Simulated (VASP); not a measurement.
A run of VASP 6.6.1 is set up as follows.

POSCAR

```
ZnS
1.0
    3.9463727994      0.0000000000      0.0000000000
   -1.9731863997      3.4176590971      0.0000000000
    0.0000000000      0.0000000000      5.8800537344
Zn S
2 2
Direct
    0.3333333333      0.6666666667      0.2500000000
    0.6666666667      0.3333333333      0.7500000000
    0.6666666667      0.3333333333      0.2500000000
    0.3333333333      0.6666666667      0.7500000000
```

File INCAR.step1:

```
PREC = Accurate ; ENCUT = 520
ISMEAR = -1 ; SIGMA = 0.02
LREAL = F ; LASPH = T
NELM = 100 ; NBANDS = 26
GGA = PE ; ALGO = Normal
EDIFF = 1E-4 ; LWAVE = T
LCHARG = F
```

Contents of INCAR.step2:

```
PREC = Accurate ; ENCUT = 520
EDIFF = 1E-7 ; ISMEAR = -1
SIGMA = 0.02 ; LREAL = F
LASPH = T ; NELM = 100
ALGO = Normal ; ISIF = 2
LWAVE = F ; LCHARG = F
METAGGA = R2SCAN ; LMIXTAU = T
NBANDS = 26 ; ISTART = 1
```

File KPOINTS:

```
Automatic mesh
0
Gamma
  6 6 4
```

Potentials or basis: VASP PAW PBE potentials, release 64 (Zn, S).

Run with:

```sh
$ cat potpaw_PBE.64/Zn/POTCAR potpaw_PBE.64/S/POTCAR > POTCAR
$ cp INCAR.step1 INCAR
$ mpirun -np 1 vasp_std > vasp.out
$ cp INCAR.step2 INCAR
$ mpirun -np 1 vasp_std > vasp.out
```

Predict the band gap on the k mesh.

1.95 eV.

What does it give for the pressure?

0.0 GPa.

Caveat: the PAW data sets were made with another functional, which shifts forces and pressure a little. A k mesh can miss the band edges.

The r2SCAN single point behind this (4 atoms in its input) took 84 s on one MPI rank of Intel Xeon 6975P-C (Granite Rapids). The host was shared, so the time is rough.
